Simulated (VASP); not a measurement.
B2P3:

```xyz
5
Lattice="3.7382 0.0000 0.0000 -1.8691 3.2373 0.0000 0.0000 0.0000 6.0135" Properties=species:S:1:pos:R:3 pbc="T T T"
B     0.0000    2.1582    5.0098
B     1.8691    1.0791    5.0098
P     0.0000    2.1582    2.2513
P     1.8691    1.0791    2.2513
P     0.0000    0.0000    3.8199
```

- Program: VASP 6.6.1
- Task: relaxation of cell and atoms
- Functional: PBE
- Potentials or basis: VASP PAW PBE potentials, release 64 (B, P)
- Cutoff: 600 eV
- k mesh: 6 × 6 × 4
- Occupations: gaussian, width 0.1 eV
- Spin: no spin polarisation

At the start: pressure -6.0 GPa; volume 14.55 Å³/atom.

**Question.** Where does the relaxation end?

**Answer.** Over 63 steps the energy falls by 508.1 meV/atom and the volume is 11.55 Å³/atom (-20.7 %); space group P6mm (No. 183, to 0.05 Å).

Step by step:
```
step  energy change (eV)  largest force (eV/Å)  pressure (GPa)  volume (Å³)
   1              0.0000                0.5635           -6.04        72.77
   3             -0.1196                0.8711            0.65        67.47
   5             -0.4485                0.8041            2.04        63.49
   7             -0.4762                2.0669           49.04        46.58
   9             -1.3015                0.5758           24.97        50.97
  11             -1.3086                0.6395           22.56        51.70
  13             -1.3693                0.5681           23.62        51.25
  15             -1.4127                1.2673           30.21        49.44
  17             -1.5212                0.8282           25.53        50.39
  19             -1.9239                0.9282           17.59        51.85
  21             -2.3237                0.9335            0.89        57.69
  23             -2.3406                0.9115            2.59        56.68
  25             -2.3983                0.7506            0.16        57.17
  27             -2.4501                0.4084           -1.95        57.48
  29             -2.4569                0.3032            4.57        55.11
  31             -2.4816                0.2048            0.80        56.29
  33             -2.4911                0.0842           -0.34        56.92
  35             -2.4916                0.0766            0.00        56.79
  37             -2.4921                0.0615            0.22        56.71
  39             -2.4937                0.1203            0.07        56.77
  41             -2.4944                0.1531            0.05        56.79
  43             -2.4983                0.3005           -0.05        56.88
  45             -2.4993                0.3492           -0.11        56.92
  47             -2.5014                0.3651           -0.12        56.95
  49             -2.5022                0.3785           -0.12        56.98
  51             -2.5097                0.3269            0.05        56.97
  53             -2.5270                0.1699            0.82        56.92
  55             -2.5285                0.1263            1.26        56.89
  57             -2.5374                0.0279           -0.25        57.68
  59             -2.5391                0.0936           -0.35        57.83
  61             -2.5400                0.0860            0.07        57.72
  63             -2.5406                0.0334            0.14        57.73
```

Final structure:
```
CELL_PARAMETERS angstrom
3.84782 0.00000 0.00000
-1.92391 3.33231 0.00000
0.00000 0.00000 4.50200
ATOMIC_POSITIONS crystal
B 0.33333 0.66667 0.84887
B 0.66667 0.33333 0.84887
P 0.33333 0.66667 0.29753
P 0.66667 0.33333 0.29753
P 0.00000 0.00000 0.75733
```

Caveat: the volume moved by over 15 % at a fixed basis, so the end points are rough; this functional lacks dispersion, which binds the layers, so the pressure and a relaxed spacing across them are unreliable.

Run time: the PBE cell relaxation behind this (5 atoms in its input) needed 12 min on one MPI rank of Intel Xeon Platinum 8259CL (Skylake/Cascade Lake). Command: `mpirun -np 1 vasp_std > vasp.out`. The host was shared with other jobs.
